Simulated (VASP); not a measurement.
# BP (hm.eA) (Imm2) in VASP: notebook

BP (hm.eA) is run at these levels: PBE; tasks: single point.

Program: VASP 6.6.1. These are calculated values, not measurements. Logs are shortened: lines on timing, memory, paths and dates and some standing lists are left out, and cuts for length are marked.

### Step 1. The cell of the first run

The structure is orthorhombic, space group Imm2 (No. 44). The conventional cell has a = 3.165 Å, b = 3.258 Å, c = 4.475 Å, α = 90.00°, β = 90.00°, γ = 90.00°. Within 2.6 Å of B (site symmetry mm2) lie 4 P at 1.94 to 1.98 Å. Within 2.6 Å of P (site symmetry mm2) lie 4 B at 1.94 to 1.98 Å.

### Step 2. Single point, PBE

File INCAR:

```
SYSTEM = BP
  PREC = Accurate
  ENCUT = 500
  EDIFF = 1E-6
  ISMEAR = 0
  SIGMA = 0.1
  LREAL = .FALSE.
  LASPH = .TRUE.
  NELM = 120
  ALGO = Normal
  ISIF = 2
  LWAVE = .FALSE.
  LCHARG = .FALSE.
  GGA = PE
  NBANDS = 16
  GGA_COMPAT = .FALSE.
```

File KPOINTS:

```
Automatic mesh
0
G
  6 4 6
  0 0 0
```

File POSCAR:

```
BP
1.0
    3.1645438363      0.0000000000      0.0000000000
    0.0000000000      4.4753407433      0.0000000000
    0.0000000000      0.0000000000      3.2578266773
B P
2 2
Direct
    0.0000000000      0.0000000000      0.0000000000
    0.5000000000      0.5000000000      0.5000121000
    0.5000000000      0.2500000000      0.0000000000
    0.0000000000      0.7500000000      0.5000121000
```

Potentials or basis: VASP PAW PBE potentials, release 64 (B, P).

Launch:

```bash
$ cat potpaw_PBE.64/B/POTCAR potpaw_PBE.64/P/POTCAR > POTCAR
$ mpirun -np 1 vasp_std > vasp.out
```

OUTCAR:

```text
SYSTEM = BP
   PREC = Accurate
   ENCUT = 500
   EDIFF = 1E-6
   ISMEAR = 0
   LREAL = .FALSE.
   LASPH = .TRUE.
   NELM = 120
   ISIF = 2
   GGA = PE

 ion  position               nearest neighbor table
   1  0.000  0.000  0.000-   3 1.94   3 1.94   4 1.98   4 1.98
   2  0.500  0.500  0.500-   4 1.94   4 1.94   3 1.98   3 1.98
   3  0.500  0.250  0.000-   1 1.94   1 1.94   2 1.98   2 1.98
   4  0.000  0.750  0.500-   2 1.94   2 1.94   1 1.98   1 1.98

  LATTYP: Found a simple orthorhombic cell.
 ALAT       =     3.1645438363
 B/A-ratio  =     1.0294775000
 C/A-ratio  =     1.4142135407

  Lattice vectors:

 A1 = (  -3.1645438363,   0.0000000000,   0.0000000000)
 A2 = (   0.0000000000,   0.0000000000,   3.2578266773)
 A3 = (   0.0000000000,   4.4753407433,   0.0000000000)

Analysis of symmetry for initial positions (statically):
=====================================================================
 Subroutine PRICEL returns:
 Original cell was already a primitive cell.

 Routine SETGRP: Setting up the symmetry group for a
 simple orthorhombic supercell.

 Subroutine GETGRP returns: Found  4 space group operations
 (whereof  2 operations were pure point group operations)
 out of a pool of  8 trial point group operations.

The static configuration has the point symmetry C_1h.
 The point group associated with its full space group is C_2v.

Analysis of symmetry for dynamics (positions and initial velocities):
=====================================================================
 Subroutine PRICEL returns:
 Original cell was already a primitive cell.

 Routine SETGRP: Setting up the symmetry group for a
 simple orthorhombic supercell.

 Subroutine GETGRP returns: Found  4 space group operations
 (whereof  2 operations were pure point group operations)
 out of a pool of  8 trial point group operations.

The dynamic configuration has the point symmetry C_1h.
 The point group associated with its full space group is C_2v.

 Subroutine INISYM returns: Found  4 space group operations
 (whereof  2 operations are pure point group operations),
 and found     1 'primitive' translations

----------------------------------------------------------------------------------------

                                     Primitive cell

  volume of cell :      46.1387

  direct lattice vectors                    reciprocal lattice vectors
     3.164543836  0.000000000  0.000000000     0.316001311  0.000000000  0.000000000
     0.000000000  4.475340743  0.000000000     0.000000000  0.223446673  0.000000000
     0.000000000  0.000000000  3.257826677     0.000000000  0.000000000  0.306953101

  length of vectors
     3.164543836  4.475340743  3.257826677     0.316001311  0.223446673  0.306953101

  position of ions in fractional coordinates (direct lattice)
     0.000000000  0.000000000  0.000000000
     0.500000000  0.500000000  0.500012100
     0.500000000  0.250000000  0.000000000
     0.000000000  0.750000000  0.500012100

  ion indices of the primitive-cell ions
   primitive index   ion index
                 1           1
                 2           2
                 3           3
                 4           4

----------------------------------------------------------------------------------------

 KPOINTS: Automatic mesh

Automatic generation of k-mesh.
 Grid dimensions read from file:
 generate k-points for:    6    4    6

 Generating k-lattice:

  Cartesian coordinates                     Fractional coordinates (reciprocal lattice)
     0.052666885  0.000000000  0.000000000     0.166666667  0.000000000  0.000000000
     0.000000000  0.055861668  0.000000000     0.000000000  0.250000000  0.000000000
     0.000000000  0.000000000  0.051158850     0.000000000  0.000000000  0.166666667

  Length of vectors
     0.052666885  0.055861668  0.051158850

  Shift w.r.t. Gamma in fractional coordinates (k-lattice)
     0.000000000  0.000000000  0.000000000

 Subroutine IBZKPT returns following result:
 ===========================================

 Found     48 irreducible k-points:

 Following reciprocal coordinates:
            Coordinates               Weight
  0.000000  0.000000  0.000000      1.000000
  0.166667  0.000000  0.000000      2.000000
  0.333333  0.000000  0.000000      2.000000
  0.500000  0.000000  0.000000      1.000000
  0.000000  0.250000  0.000000      2.000000
  0.166667  0.250000  0.000000      4.000000
[... 16 lines left out ...]
  0.333333  0.500000  0.166667      4.000000
  0.500000  0.500000  0.166667      2.000000
 [... further k-points ...]
   k-points           NKPTS =     48   k-points in BZ     NKDIM =     48   number of bands    NBANDS=     16
   number of dos      NEDOS =    301   number of ions     NIONS =      4
   total plane-waves  NPLWV =  20736
   dimension x,y,z NGX =    24 NGY =   36 NGZ =   24
   dimension x,y,z NGXF=    48 NGYF=   72 NGZF=   48
   ions per type =               2   2
   NGX,Y,Z   is equivalent  to a cutoff of  12.61, 13.37, 12.25 a.u.
   NGXF,Y,Z  is equivalent  to a cutoff of  25.22, 26.75, 24.49 a.u.
 SYSTEM =  BP
   PREC   = accura    normal or accurate (medium, high low for compatibility)
   ISTART =      0    job   : 0-new  1-cont  2-samecut
   ICHARG =      2    charge: 1-file 2-atom 10-const
   ISPIN  =      1    spin polarized calculation?
   LNONCOLLINEAR =      F non collinear calculations
   LSORBIT =      F    spin-orbit coupling
   LASPH  =      T    aspherical Exc in radial PAW
   ENCUT  =  500.0 eV  36.75 Ry    6.06 a.u.   5.77  8.16  5.94*2*pi/ulx,y,z
   NELM   =    120;   NELMIN=  2; NELMDL= -5     # of ELM steps
   EDIFF  = 0.1E-05   stopping-criterion for ELM
   LREAL  =      F    real-space projection
   EDIFFG = 0.1E-04   stopping-criterion for IOM
   NSW    =      0    number of steps for IOM
   IBRION =     -1    ionic relax: 0-MD 1-quasi-New 2-CG
   NFREE  =      0    steps in history (QN), initial steepest desc. (CG)
   ISIF   =      2    stress and relaxation
   ISYM   =      2    0-nonsym 1-usesym 2-fastsym
   POTIM  = 0.5000    time-step for ionic-motion
   TEBEG  =    0.0;   TEEND  =   0.0 temperature during run
   PSTRESS=    0.0 pullay stress
   NELECT =      16.0000    total number of electrons
   NUPDOWN=      -1.0000    fix difference up-down
   EMIN   =  10.00;   EMAX   =-10.00  energy-range for DOS
   EFERMI =   0.00;   METHOD = LEGACY
   ISMEAR =     0;   SIGMA  =   0.10  broadening in eV -4-tet -1-fermi 0-gaus
   EFERMI_NEDOS =   21; number of points for ismear=-14 and -15
   IALGO  =     38    algorithm
   IMIX   =      4    mixing-type and parameters
     AMIX     =   0.40;   BMIX     =  1.00
     AMIX_MAG =   1.60;   BMIX_MAG =  1.00
  volume/ion in A,a.u.               =      11.53        77.84
  Fermi-wavevector in a.u.,A,eV,Ry     =   1.150164  2.173495 17.998836  1.322877
  Thomas-Fermi vector in A             =   2.286829
   LORBIT       =      0    0 simple, 1 ext, 2 COOP (PROOUT), +10 PAW based schemes
   GGA     = PE    functional components
   LHFCALC =     F    Hartree Fock is set to
   AEXX    =    0.0000 exact exchange contribution
   IVDW    =     0    specifies the selected vdW correction
   LEPSILON=     F    determine dielectric tensor
   LRPA    =     F    only Hartree local field effects (RPA)
 non-spin polarized calculation
 Gauss-broadening in eV      SIGMA  =   0.10
  energy-cutoff  :      500.00
  volume of cell :       46.14
 maximum number of plane-waves:      1188
 NGX is ok and might be reduce to    24
   NGX = 11   NGY = 17   NGZ = 11

 number of electron      15.9999998 magnetization

 Free energy of the ion-electron system (eV)
  ---------------------------------------------------
  ext. energy  EPLUGINS =         0.00000000
  ---------------------------------------------------
  free energy    TOTEN  =       -25.81026628 eV

  energy without entropy =      -25.81026628  energy(sigma->0) =      -25.81026628

 E-fermi :   8.1325     XC(G=0): -10.9610

 val. band max:        7.6694304578   @ k =   0.0000   0.0000   0.0000
 cond. band min:       8.6281350640   @ k =   0.0000   0.0000   0.0000
 fundamental gap:      0.9587046062
 Fermi energy:         8.1324839166

 k-point     1 :       0.0000    0.0000    0.0000
  band No.  band energies     occupation
      1      -7.9913      2.00000
      2      -2.9854      2.00000
      3      -0.9694      2.00000
      4       3.1159      2.00000
      5       3.5392      2.00000
      6       7.5095      2.00000
[... 8 lines left out ...]
     15      19.1987      0.00000
     16      19.6622      0.00000

 k-point     2 :       0.1667    0.0000    0.0000
  band No.  band energies     occupation
      1      -7.6458      2.00000
      2      -2.8676      2.00000
      3      -0.7815      2.00000
      4       2.0409      2.00000
      5       3.4082      2.00000
      6       5.8421      2.00000
[... 8 lines left out ...]
     15      17.8895      0.00000
     16      18.5778      0.00000

 k-point     3 :       0.3333    0.0000    0.0000
  band No.  band energies     occupation
      1      -6.6304      2.00000
      2      -3.3504      2.00000
      3      -0.3161      2.00000
      4       1.2465      2.00000
      5       3.2540      2.00000
      6       4.2398      2.00000
[... 8 lines left out ...]
     15      16.1040      0.00000
     16      16.7550      0.00000

 k-point     4 :       0.5000    0.0000    0.0000
  band No.  band energies     occupation
      1      -5.0457      2.00000
      2      -5.0457      2.00000
      3       1.0626      2.00000
      4       1.0626      2.00000
      5       2.4167      2.00000
      6       2.4167      2.00000
[... 8 lines left out ...]
     15      16.2090      0.00000
     16      16.2090      0.00000

 k-point     5 :       0.0000    0.2500    0.0000
  band No.  band energies     occupation
      1      -7.6052      2.00000
      2      -4.6630      2.00000
      3       1.1121      2.00000
      4       3.4849      2.00000
      5       3.8949      2.00000
      6       6.2151      2.00000
[... 8 lines left out ...]
     15      18.1474      0.00000
     16      18.2347      0.00000

 k-point     6 :       0.1667    0.2500    0.0000
  band No.  band energies     occupation
      1      -7.2646      2.00000
      2      -4.3975      2.00000
      3       0.7040      2.00000
      4       2.8611      2.00000
      5       3.7626      2.00000
      6       4.1738      2.00000
[... 8 lines left out ...]
     15      16.8409      0.00000
     16      16.9826      0.00000
[... 267 lines left out ...]
 k-point    21 :       0.0000    0.5000    0.1667
  band No.  band energies     occupation
      1      -6.1742      2.00000
      2      -6.1742      2.00000
      3       2.0697      2.00000
      4       2.0697      2.00000
      5       5.1135      2.00000
      6       5.1135      2.00000
[... 8 lines left out ...]
     15      14.6374      0.00000
     16      14.6374      0.00000

 k-point    22 :       0.1667    0.5000    0.1667
  band No.  band energies     occupation
      1      -5.8538      2.00000
      2      -5.8538      2.00000
      3       2.0481      2.00000
      4       2.0481      2.00000
      5       3.1853      2.00000
      6       3.1853      2.00000
[... 8 lines left out ...]
     15      15.1096      0.00000
     16      15.1096      0.00000

 k-point    23 :       0.3333    0.5000    0.1667
  band No.  band energies     occupation
      1      -4.9720      2.00000
      2      -4.9720      2.00000
      3       0.0600      2.00000
      4       0.0600      2.00000
      5       3.3761      2.00000
      6       3.3761      2.00000
[... 8 lines left out ...]
     15      17.6345      0.00000
     16      17.6345      0.00000

 k-point    24 :       0.5000    0.5000    0.1667
  band No.  band energies     occupation
      1      -4.2066      2.00000
      2      -4.2066      2.00000
      3      -1.2887      2.00000
      4      -1.2887      2.00000
      5       4.1204      2.00000
      6       4.1204      2.00000
[... 8 lines left out ...]
     15      17.9351      0.00000
     16      17.9351      0.00000

 [... further k-points ...]
[... 5 lines left out ...]
  --------------------------------------------------------------------------------------
  -------------------------------------------------------------------------------------
  Total        2.3791924      1.5926735     -1.1660786      0.0000000      0.0000000      0.0000000
  in kB       82.6180522     55.3059865    -40.4923714      0.0000000      0.0000000      0.0000000
  external PRESSURE =      32.4772224 kB  Pullay stress =       0.0000000 kB

 VOLUME and BASIS-vectors are now :
 -----------------------------------------------------------------------------
  energy-cutoff  :      500.00
  volume of cell :       46.14
      direct lattice vectors                 reciprocal lattice vectors
     3.164543836  0.000000000  0.000000000     0.316001311  0.000000000  0.000000000
     0.000000000  4.475340743  0.000000000     0.000000000  0.223446673  0.000000000
     0.000000000  0.000000000  3.257826677     0.000000000  0.000000000  0.306953101

 POSITION                                       TOTAL-FORCE (eV/Angst)
 -----------------------------------------------------------------------------------
      0.00000      0.00000      0.00000         0.000000     -0.230453      0.000520
      1.58227      2.23767      1.62895         0.000000     -0.230453     -0.000520
      1.58227      1.11884      0.00000         0.000000      0.230453      0.000574
      0.00000      3.35651      1.62895         0.000000      0.230453     -0.000574
 -----------------------------------------------------------------------------------
    total drift:                               -0.000000      0.000040      0.000000

  FREE ENERGIE OF THE ION-ELECTRON SYSTEM (eV)
  ---------------------------------------------------
  free  energy   TOTEN  =       -25.8102662833 eV

  energy  without entropy=      -25.8102662833  energy(sigma->0) =      -25.81026628
```

Wall time 14 s (1 thread of Intel Xeon Platinum 8375C at 2.90GHz (Ice Lake), shared host); peak memory 0.16 GiB.

What came out:

```
Free energy            : -25.8103 eV
Pressure               : 3.2 GPa
Largest force          : 0.230 eV/Å
Band gap on the k mesh : 0.96 eV
```

Forces in eV/Å, atoms in the order of the input:
```
B    0.000 -0.230  0.001
B    0.000 -0.230 -0.001
P    0.000  0.230  0.001
P    0.000  0.230 -0.001
```

A k mesh can miss the band edges. Expect the measured gap to be larger: semilocal functionals such as PBE lack the derivative discontinuity.

(Continued in part 2 of 2.)
